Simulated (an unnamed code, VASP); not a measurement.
**AlNi2 in VASP and in the unnamed code**

```
Al Ni
1.0
     3.97867    0.00000    0.00000
    -1.98933    3.44563    0.00000
     0.00000    0.00000    4.90933
Al Ni
2 4
Direct
  0.33333 0.66667 0.18993
  0.66667 0.33333 0.81007
  0.33333 0.66667 0.68533
  0.66667 0.33333 0.31467
  0.00000 0.00000 0.50000
  0.00000 0.00000 0.00000
```

Alike in both runs: functional r2SCAN; k mesh 12 × 12 × 8; occupations gaussian, width 0.1 eV; no spin polarisation.

The unnamed code relaxed the structure, and its values are those at the end. VASP's run is a single point on that final structure, the one shown.

```csv
,VASP,unnamed code
version,VASP 6.6.1,unnamed code
potentials or method,"VASP PAW PBE potentials, release 64 (Al, Ni)","scalar-relativistic, plane waves, PAW"
plane-wave cutoff (eV),520,500
valence electrons in the cell,46,78
```

```csv
,VASP,unnamed code,unnamed code less VASP
gap on the k mesh at the Fermi level (eV),none,none,-
pressure (GPa),0.0,0.0,-0.02
```

VASP's potentials were made for PBE, not for r2SCAN. A gap of «none» marks a metal or a gap that the smearing closes. The functional is the same, so the differences come from potentials, cutoffs and numerics. VASP's potentials hold 46 valence electrons a cell and the unnamed code's 78, so a difference there can come from the potentials and not from the codes.

How long it took:

- unnamed code: 65 s of wall time on 1 thread of an AMD EPYC 9R45 (Zen 5), started by `dft run input.yaml --threads 1 --pin off --max-ram 2560MiB --backend cpu --events-out ev --progress --plain --runs-dir out`.

Each run was timed once on a host shared with other jobs, which can slow it. The unnamed code's time covers its whole relaxation, of 4 steps. The unnamed code was a development build. These times show the scale of the cost.
